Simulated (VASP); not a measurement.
# Tc (Fm-3m) in VASP: a series of runs

Tc is run at these levels: PBE+D3(BJ), PBE+D4, PBE; tasks: relaxation of cell and atoms, single point.

Everything below comes from runs of VASP 6.6.1. Logs are shortened: lines on timing, memory, paths and dates and some standing lists are left out, and cuts for length are marked.

## Step 1: The cell of the first run

Symmetry: Fm-3m, No. 225, cubic system. The conventional cell has a = 3.900 Å, b = 3.900 Å, c = 3.900 Å, α = 90.00°, β = 90.00°, γ = 90.00°. Within 3.6 Å of Tc (site symmetry m-3m) lie 12 Tc at 2.76 Å.

## Step 2: Relaxation of cell and atoms, PBE+D3(BJ)

Contents of INCAR:

```
PREC = Accurate
ENCUT = 600
EDIFF = 1E-7
ISMEAR = -1
SIGMA = 0.05
LREAL = False
LASPH = True
NELM = 60
ALGO = Normal
ISIF = 3
LWAVE = False
LCHARG = False
GGA = PE
IVDW = 12
IBRION = 2
NSW = 80
EDIFFG = -0.005
```

Contents of KPOINTS:

```
regular mesh
0
Gamma
  12 12 12
```

Contents of POSCAR:

```
Tc
1.0
    0.0000000000      1.9500000000      1.9500000000
    1.9500000000      0.0000000000      1.9500000000
    1.9500000000      1.9500000000      0.0000000000
Tc
1
Direct
    0.0000000000      0.0000000000      0.0000000000
```

Potentials or basis: VASP PAW PBE potentials, release 64 (Tc_pv).

The run is started by

```console
$ cat potpaw_PBE.64/Tc_pv/POTCAR > POTCAR
$ mpirun -np 1 vasp_std > vasp.out
```

OUTCAR:

```text
PREC = Accurate
   ENCUT = 600
   EDIFF = 1E-7
   ISMEAR = -1
   LREAL = False
   LASPH = True
   NELM = 60
   ISIF = 3
   GGA = PE
   IVDW = 12
   IBRION = 2
   NSW = 80
   EDIFFG = -0.005
 IVDW          = 12

 ion  position               nearest neighbor table
   1  0.000  0.000  0.000-

  LATTYP: Found a face centered cubic cell.
 ALAT       =     3.9000000000

  Lattice vectors:

 A1 = (   0.0000000000,   1.9500000000,   1.9500000000)
 A2 = (   1.9500000000,   0.0000000000,   1.9500000000)
 A3 = (   1.9500000000,   1.9500000000,   0.0000000000)

Analysis of symmetry for initial positions (statically):
=====================================================================
 Subroutine PRICEL returns:
 Original cell was already a primitive cell.

 Routine SETGRP: Setting up the symmetry group for a
 face centered cubic supercell.

 Subroutine GETGRP returns: Found 48 space group operations
[... 9 lines left out ...]

 Routine SETGRP: Setting up the symmetry group for a
 face centered cubic supercell.

 Subroutine GETGRP returns: Found 48 space group operations
[... 11 lines left out ...]
                                     Primitive cell

  volume of cell :      14.8297

  direct lattice vectors                    reciprocal lattice vectors
     0.000000000  1.950000000  1.950000000    -0.256410256  0.256410256  0.256410256
     1.950000000  0.000000000  1.950000000     0.256410256 -0.256410256  0.256410256
     1.950000000  1.950000000  0.000000000     0.256410256  0.256410256 -0.256410256

  length of vectors
     2.757716447  2.757716447  2.757716447     0.444115592  0.444115592  0.444115592

  position of ions in fractional coordinates (direct lattice)
     0.000000000  0.000000000  0.000000000

  ion indices of the primitive-cell ions
   primitive index   ion index
                 1           1

----------------------------------------------------------------------------------------

 KPOINTS: regular mesh

Automatic generation of k-mesh.
 Grid dimensions read from file:
 generate k-points for:   12   12   12

 Generating k-lattice:

  Cartesian coordinates                     Fractional coordinates (reciprocal lattice)
    -0.021367521  0.021367521  0.021367521     0.083333333  0.000000000  0.000000000
     0.021367521 -0.021367521  0.021367521     0.000000000  0.083333333  0.000000000
     0.021367521  0.021367521 -0.021367521     0.000000000  0.000000000  0.083333333

  Length of vectors
     0.037009633  0.037009633  0.037009633

  Shift w.r.t. Gamma in fractional coordinates (k-lattice)
     0.000000000  0.000000000  0.000000000

 Subroutine IBZKPT returns following result:
 ===========================================

 Found     72 irreducible k-points:

 Following reciprocal coordinates:
            Coordinates               Weight
  0.000000  0.000000  0.000000      1.000000
  0.083333  0.000000  0.000000      8.000000
  0.166667  0.000000  0.000000      8.000000
  0.250000  0.000000  0.000000      8.000000
  0.333333  0.000000  0.000000      8.000000
  0.416667  0.000000  0.000000      8.000000
[... 16 lines left out ...]
  0.500000  0.166667  0.000000     24.000000
 -0.416667  0.166667  0.000000     24.000000
 [... further k-points ...]
   k-points           NKPTS =     72   k-points in BZ     NKDIM =     72   number of bands    NBANDS=     10
   number of dos      NEDOS =    301   number of ions     NIONS =      1
   total plane-waves  NPLWV =  13824
   dimension x,y,z NGX =    24 NGY =   24 NGZ =   24
   dimension x,y,z NGXF=    48 NGYF=   48 NGZF=   48
   ions per type =               1
   NGX,Y,Z   is equivalent  to a cutoff of  14.47, 14.47, 14.47 a.u.
   NGXF,Y,Z  is equivalent  to a cutoff of  28.94, 28.94, 28.94 a.u.
 SYSTEM =  unknown system
   PREC   = accura    normal or accurate (medium, high low for compatibility)
   ISTART =      0    job   : 0-new  1-cont  2-samecut
   ICHARG =      2    charge: 1-file 2-atom 10-const
   ISPIN  =      1    spin polarized calculation?
   LNONCOLLINEAR =      F non collinear calculations
   LSORBIT =      F    spin-orbit coupling
   LASPH  =      T    aspherical Exc in radial PAW
   ENCUT  =  600.0 eV  44.10 Ry    6.64 a.u.   5.51  5.51  5.51*2*pi/ulx,y,z
   NELM   =     60;   NELMIN=  2; NELMDL= -5     # of ELM steps
   EDIFF  = 0.1E-06   stopping-criterion for ELM
   LREAL  =      F    real-space projection
   EDIFFG = -.5E-02   stopping-criterion for IOM
   NSW    =     80    number of steps for IOM
   IBRION =      2    ionic relax: 0-MD 1-quasi-New 2-CG
   NFREE  =      1    steps in history (QN), initial steepest desc. (CG)
   ISIF   =      3    stress and relaxation
   ISYM   =      2    0-nonsym 1-usesym 2-fastsym
   POTIM  = 0.5000    time-step for ionic-motion
   TEBEG  =    0.0;   TEEND  =   0.0 temperature during run
   PSTRESS=    0.0 pullay stress
   NELECT =      13.0000    total number of electrons
   NUPDOWN=      -1.0000    fix difference up-down
   EMIN   =  10.00;   EMAX   =-10.00  energy-range for DOS
   EFERMI =   0.00;   METHOD = LEGACY
   ISMEAR =    -1;   SIGMA  =   0.05  broadening in eV -4-tet -1-fermi 0-gaus
   EFERMI_NEDOS =   21; number of points for ismear=-14 and -15
   IALGO  =     38    algorithm
   IMIX   =      4    mixing-type and parameters
     AMIX     =   0.40;   BMIX     =  1.00
     AMIX_MAG =   1.60;   BMIX_MAG =  1.00
  volume/ion in A,a.u.               =      14.83       100.08
  Fermi-wavevector in a.u.,A,eV,Ry     =   1.566792  2.960808 33.400086  2.454837
  Thomas-Fermi vector in A             =   2.669068
   LORBIT       =      0    0 simple, 1 ext, 2 COOP (PROOUT), +10 PAW based schemes
   GGA     = PE    functional components
   LHFCALC =     F    Hartree Fock is set to
   AEXX    =    0.0000 exact exchange contribution
   IVDW    =    12    specifies the selected vdW correction
   LEPSILON=     F    determine dielectric tensor
   LRPA    =     F    only Hartree local field effects (RPA)
 conjugate gradient relaxation of ions
 non-spin polarized calculation
  energy-cutoff  :      600.00
  volume of cell :       14.83
 maximum number of plane-waves:       531
 NGX is ok and might be reduce to    24
   NGX = 11   NGY = 11   NGZ = 11

--------------------------------------- Ionic step        1  -------------------------------------------

 number of electron      13.0000001 magnetization

 Free energy of the ion-electron system (eV)
  ---------------------------------------------------
  ext. energy  EPLUGINS =         0.00000000
  ---------------------------------------------------
  free energy    TOTEN  =       -10.27583800 eV

  energy without entropy =      -10.26582498  energy(sigma->0) =      -10.27083149

------------------------ aborting loop because EDIFF is reached ----------------------------------------

 Edisp (eV)   -0.61297

 E8    (eV) :    -0.2846

  FORCE on cell =-STRESS in cart. coord.  units (eV):
  Direction    XX          YY          ZZ          XY          YZ          ZX
  --------------------------------------------------------------------------------------
  -------------------------------------------------------------------------------------
  Total      -1.26202    -1.26202    -1.26202    -0.00000     0.00000    -0.00000
  in kB    -136.34573  -136.34573  -136.34573    -0.00000     0.00000    -0.00000
  external pressure =     -136.35 kB  Pullay stress =        0.00 kB

 VOLUME and BASIS-vectors are now :
 -----------------------------------------------------------------------------
  energy-cutoff  :      600.00
  volume of cell :       14.83
      direct lattice vectors                 reciprocal lattice vectors
     0.000000000  1.950000000  1.950000000    -0.256410256  0.256410256  0.256410256
     1.950000000  0.000000000  1.950000000     0.256410256 -0.256410256  0.256410256
     1.950000000  1.950000000  0.000000000     0.256410256  0.256410256 -0.256410256

 POSITION                                       TOTAL-FORCE (eV/Angst)
 -----------------------------------------------------------------------------------
      0.00000      0.00000      0.00000        -0.000000     -0.000000     -0.000000
 -----------------------------------------------------------------------------------
    total drift:                               -0.000000     -0.000000      0.000000

  FREE ENERGIE OF THE ION-ELECTRON SYSTEM (eV)
  ---------------------------------------------------
  free  energy   TOTEN  =       -10.8888057713 eV
[... 177 lines left out ...]
 VOLUME and BASIS-vectors are now :
 -----------------------------------------------------------------------------
  energy-cutoff  :      600.00
  volume of cell :       14.15
      direct lattice vectors                 reciprocal lattice vectors
     0.000000000  1.919790496  1.919790496    -0.260445086  0.260445086  0.260445086
     1.919790496 -0.000000000  1.919790496     0.260445086 -0.260445086  0.260445086
     1.919790496  1.919790496  0.000000000     0.260445086  0.260445086 -0.260445086

 POSITION                                       TOTAL-FORCE (eV/Angst)
 -----------------------------------------------------------------------------------
      0.00000      0.00000      0.00000         0.000000      0.000000      0.000000
 -----------------------------------------------------------------------------------
    total drift:                               -0.000000     -0.000000     -0.000000

  FREE ENERGIE OF THE ION-ELECTRON SYSTEM (eV)
  ---------------------------------------------------
  free  energy   TOTEN  =       -10.9197444529 eV

  energy  without entropy=      -10.9099783963  energy(sigma->0) =      -10.91486142

--------------------------------------- Ionic step        7  -------------------------------------------

 number of electron      12.9999999 magnetization

 Free energy of the ion-electron system (eV)
  ---------------------------------------------------
  ext. energy  EPLUGINS =         0.00000000
  ---------------------------------------------------
  free energy    TOTEN  =       -10.27533681 eV

  energy without entropy =      -10.26557776  energy(sigma->0) =      -10.27045728

 E-fermi :  13.1134     XC(G=0): -13.8725

 val. band max:       13.0828922166   @ k =   0.5000   0.2500   0.0000
 cond. band min:      13.1249100414   @ k =  -0.2500   0.3333   0.0833
 fundamental gap:      0.0420178248
 Fermi energy:        13.1134157870

 k-point     1 :       0.0000    0.0000    0.0000
  band No.  band energies     occupation
      1     -25.2695      2.00000
      2     -25.2695      2.00000
      3     -25.2695      2.00000
      4       5.4964      2.00000
      5      11.2177      2.00000
      6      11.2177      2.00000
      7      11.2177      2.00000
      8      13.9081      0.00000
      9      13.9081      0.00000
     10      27.0704      0.00000

 k-point     2 :       0.0833    0.0000    0.0000
  band No.  band energies     occupation
      1     -25.3642      2.00000
      2     -25.2814      2.00000
      3     -25.2814      2.00000
      4       5.7954      2.00000
      5      11.0425      2.00000
      6      11.3468      2.00000
      7      11.3468      2.00000
      8      13.8164      0.00000
      9      13.8164      0.00000
     10      27.6120      0.00000

 k-point     3 :       0.1667    0.0000    0.0000
  band No.  band energies     occupation
      1     -25.6187      2.00000
      2     -25.3138      2.00000
      3     -25.3138      2.00000
      4       6.5780      2.00000
      5      10.7145      2.00000
      6      11.6048      2.00000
      7      11.6048      2.00000
      8      13.7190      0.00001
      9      13.7190      0.00001
     10      28.7513      0.00000
[... 248 lines left out ...]
 k-point    23 :       0.5000    0.1667    0.0000
  band No.  band energies     occupation
      1     -26.4665      2.00000
      2     -25.6471      2.00000
      3     -25.5213      2.00000
      4       8.1934      2.00000
      5      10.1497      2.00000
      6      11.9137      2.00000
      7      11.9935      2.00000
      8      16.0727      0.00000
      9      18.3475      0.00000
     10      24.0586      0.00000

 k-point    24 :      -0.4167    0.1667    0.0000
  band No.  band energies     occupation
      1     -26.4782      2.00000
      2     -25.6913      2.00000
      3     -25.4936      2.00000
      4       8.2828      2.00000
      5      10.1801      2.00000
      6      11.8703      2.00000
      7      12.1732      2.00000
      8      15.5381      0.00000
      9      18.9652      0.00000
     10      23.8474      0.00000

 [... further k-points ...]

------------------------ aborting loop because EDIFF is reached ----------------------------------------

 Edisp (eV)   -0.64443

 E8    (eV) :    -0.2995

  FORCE on cell =-STRESS in cart. coord.  units (eV):
  Direction    XX          YY          ZZ          XY          YZ          ZX
  --------------------------------------------------------------------------------------
  -------------------------------------------------------------------------------------
  Total       0.00252     0.00252     0.00252     0.00000    -0.00000     0.00000
  in kB       0.28606     0.28606     0.28606     0.00000    -0.00000     0.00000
  external pressure =        0.29 kB  Pullay stress =        0.00 kB

 VOLUME and BASIS-vectors are now :
 -----------------------------------------------------------------------------
  energy-cutoff  :      600.00
  volume of cell :       14.13
      direct lattice vectors                 reciprocal lattice vectors
    -0.000000000  1.919002718  1.919002718    -0.260552002  0.260552002  0.260552002
     1.919002718 -0.000000000  1.919002718     0.260552002 -0.260552002  0.260552002
     1.919002718  1.919002718  0.000000000     0.260552002  0.260552002 -0.260552002

 POSITION                                       TOTAL-FORCE (eV/Angst)
 -----------------------------------------------------------------------------------
      0.00000      0.00000      0.00000         0.000000      0.000000      0.000000
 -----------------------------------------------------------------------------------
    total drift:                                0.000000     -0.000000     -0.000000

  FREE ENERGIE OF THE ION-ELECTRON SYSTEM (eV)
  ---------------------------------------------------
  free  energy   TOTEN  =       -10.9197646178 eV

  energy  without entropy=      -10.9100055720  energy(sigma->0) =      -10.91488509

 reached required accuracy - stopping structural energy minimisation
```

It took 67 s on 1 thread of AMD EPYC 7R43 (Zen 3), shared host; peak memory 0.13 GiB.

Results:

| Quantity | Value |
| --- | --- |
| Free energy | -10.9198 eV |
| Relaxed volume | 14.13 Å³/atom |
| Relaxed cell | a = 2.714 Å, b = 2.714 Å, c = 2.714 Å, α = 60.00°, β = 60.00°, γ = 60.00° |
| Space group after relaxing (to 0.05 Å) | Fm-3m (No. 225) |
| Energy gained by relaxing | 31.0 meV/atom |
| Ionic steps | 7 |
| Pressure after relaxing | 0.0 GPa |
| Dispersion energy per atom | -0.644 eV |

Step by step:
```
step  energy change (eV)  largest force (eV/Å)  pressure (GPa)  volume (Å³)
   1              0.0000                0.0000          -13.63        14.83
   2              0.2786                0.0000           60.83        12.28
   3             -0.0309                0.0000           -0.86        14.17
   4             -0.0310                0.0000           -0.15        14.14
   5             -0.0310                0.0000            0.15        14.13
   6             -0.0309                0.0000           -0.33        14.15
   7             -0.0310                0.0000            0.03        14.13
```

Final structure:
```
Tc
1.0
     0.00000    1.91900    1.91900
     1.91900    0.00000    1.91900
     1.91900    1.91900    0.00000
Tc
1
Direct
  0.00000 0.00000 0.00000
```

Caveat: pairwise dispersion overbinds metals, which lowers pressure and volume.

(Part 1 of 2 ends here.)
